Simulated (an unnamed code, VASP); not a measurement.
Two plane-wave programs on Rh

The input INCAR:

```
SYSTEM = Rh
PREC = Accurate ; ENCUT = 600
EDIFF = 1E-6 ; ISMEAR = 0
SIGMA = 0.1 ; LREAL = .FALSE.
LASPH = .TRUE. ; NELM = 60
ALGO = Normal ; ISIF = 3
LWAVE = .FALSE. ; LCHARG = .FALSE.
GGA = PE ; IBRION = 2
NSW = 90 ; EDIFFG = -0.04
```

The input KPOINTS:

```
regular mesh
0
G
  4 4 4
  0 0 0
```

Contents of POSCAR:

```
Rh
1.0
    4.0245443000      0.0000000000      0.0000000000
    0.0000000000      4.0245443000      0.0000000000
    0.0000000000      0.0000000000      4.0245443000
Rh
3
Direct
    0.0000000000      0.5000000000      0.5000000000
    0.5000000000      0.0000000000      0.5000000000
    0.5000000000      0.5000000000      0.0000000000
```

Input for the unnamed code:

```yaml
crystal:
  lattice:
    - [4.0245443, 0.0, 0.0]
    - [0.0, 4.0245443, 0.0]
    - [0.0, 0.0, 4.0245443]
  atoms:
    - { symbol: Rh, position: [0.0, 0.5, 0.5] }
    - { symbol: Rh, position: [0.5, 0.0, 0.5] }
    - { symbol: Rh, position: [0.5, 0.5, 0.0] }
basis:
  ecutwfc: 420
kpoints:
  mp_grid: { grid: [4, 4, 4] }
hamiltonian:
  xc: pbe
scf:
  occupations: { method: gaussian, width: 0.1 }
  lower_state_search: "off"
output:
  forces: true
  stress: true
  eigenvalues: true
relax:
  adjacent_minimum: "off"
  f_tol: 0.04
  max_steps: 70
  cell: { stress_tol: 0.4 }
```

Alike in both runs: task relaxation of cell and atoms; functional PBE; k mesh 4 × 4 × 4; occupations gaussian, width 0.1 eV; no spin polarisation.

|  | VASP | unnamed code |
| --- | --- | --- |
| version | VASP 6.6.1 | unnamed code |
| potentials or method | VASP PAW PBE potentials, release 64 (Rh_pv), cutoff 600 eV | scalar-relativistic, plane waves, PAW |
| valence electrons in the cell | 45 | 51 |

VASP gave:

- gap on the k mesh at the Fermi level, each at its own relaxed structure (eV): none
- relaxed volume (Å³/atom): 16.70
- relaxed cell length with the largest relative difference (Å): 3.686

Problem. Which values does the unnamed code return?

Solution. gap on the k mesh at the Fermi level, each at its own relaxed structure (eV): none; relaxed volume (Å³/atom): 16.72; relaxed cell length with the largest relative difference (Å): 3.688.

A gap of «none» marks a metal or a gap that the smearing closes. VASP's potentials hold 45 valence electrons a cell and the unnamed code's 51, so a difference there can come from the potentials and not from the codes.

The k mesh is coarse, so the values compare programs but aren't converged. Noted on VASP's run: the volume moved by over 15 %.

Cost of the runs:

|  | unnamed code | VASP |
| --- | --- | --- |
| wall time | 5.5 s | not given |
| run on | 1 thread | 1 core |
| processor | Arm Neoverse V2 | Intel Xeon 6975P-C |
| launch command | `dft run input.yaml --threads 1 --pin off --max-ram 2560MiB --backend cpu --events-out ev --progress --plain --runs-dir out` | `mpirun -np 1 vasp_std > vasp.out` |

Each time is that of a single run on a shared host, so it is rough. The unnamed code's time covers its whole relaxation, of 5 steps. The unnamed code was a development build. These times show the scale of the cost.
